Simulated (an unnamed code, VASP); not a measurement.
**Two plane-wave programs on HfO2**

```
Hf O
1.0
     0.02091    2.54470    2.48676
     2.58088    0.02777    2.47989
     2.59437    2.55132    0.01428
Hf O
1 2
Direct
  0.00492 0.99579 0.00138
  0.24826 0.25134 0.24722
  0.74682 0.75286 0.75140
```

Change from the starting cell: cell sheared at random, sigma 0.01, atoms nudged by 0.01 Å.

Alike in both runs: task single point; functional r2SCAN; k mesh 8 × 8 × 8; occupations gaussian, width 0.05 eV; no spin polarisation.

|  | VASP | unnamed code |
| --- | --- | --- |
| version | VASP 6.6.1 | unnamed code |
| potentials or method | VASP PAW PBE potentials, release 64 (Hf_pv, O) | scalar-relativistic, plane waves, PAW |
| plane-wave cutoff (eV) | 520 | 500 |
| valence electrons in the cell | 22 | 38 |

```tsv
	VASP	unnamed code	unnamed code less VASP
gap on the k mesh at the Fermi level (eV)	3.97	3.97	+0.003
least direct gap on the mesh (eV)	4.04	4.04	-0.006
pressure (GPa)	-3.6	0.3	+3.96
traceless stress, the component that is largest in VASP (GPa)	10.50	10.33	-0.174
rms of the force components (eV/Å)	0.089	0.094	+0.0054
```

VASP's potentials were made for PBE, not for r2SCAN. Atom by atom the forces differ by 0.007 eV/Å (rms over components). One of these differences is far larger than is usual between the two programs; its cause wasn't traced. The functional is the same, so the differences come from potentials, cutoffs and numerics. VASP's potentials hold 22 valence electrons a cell and the unnamed code's 38, so a difference there can come from the potentials and not from the codes.

Neither program's run includes spin-orbit coupling.

Cost of the runs:

- unnamed code: 28 s of wall time on 2 threads of an Arm Neoverse V1, started by `dft run input.yaml --threads 2 --pin off --max-ram 5120MiB --backend cpu --events-out ev --progress --plain --runs-dir out`.

Each run was timed once on a host shared with other jobs, which can slow it. A run may also have computed things that aren't shown. The unnamed code was a development build.
